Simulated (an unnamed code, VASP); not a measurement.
# KNbO3 in VASP and in the unnamed code

```
K Nb O
1.0
     3.99600    0.00000    0.00000
     0.00000    3.99600    0.00000
     0.00000    0.00000    4.06300
K Nb O
1 1 3
Direct
  0.00000 0.00000 0.01800
  0.50000 0.50000 0.50000
  0.50000 0.50000 0.04400
  0.50000 0.00000 0.54000
  0.00000 0.50000 0.54000
```

Alike in both runs: task single point; functional revpbe exchange, lyp correlation; k mesh 3 × 3 × 3; no spin polarisation.

|  | VASP | unnamed code |
| --- | --- | --- |
| version | VASP 6.6.1 | unnamed code |
| potentials or method | VASP PAW PBE potentials, release 64 (K_sv, Nb_sv, O), cutoff 600 eV | plane waves, PAW |
| occupations | gaussian, width 0.01 eV | fixed |
| valence electrons in the cell | 40 | 40 |

```tsv
	VASP	unnamed code	unnamed code less VASP
gap on the k mesh at the Fermi level (eV)	1.99	2.01	+0.020
```

VASP's potentials were made for PBE, not for revpbe exchange, lyp correlation.

The k mesh is coarse, so the values compare programs but aren't converged.

How long it took:

|  | VASP | unnamed code |
| --- | --- | --- |
| wall time | not given | 2.5 s |
| run on | 1 core | 1 thread |
| processor | Intel Xeon 8259CL | Intel Xeon at 2.3 GHz |
| launch command | `mpirun -np 1 vasp_std > vasp.out` | not recorded |

Each run was timed once on a host shared with other jobs, which can slow it. A run may also have computed things that aren't shown. The unnamed code was a development build.
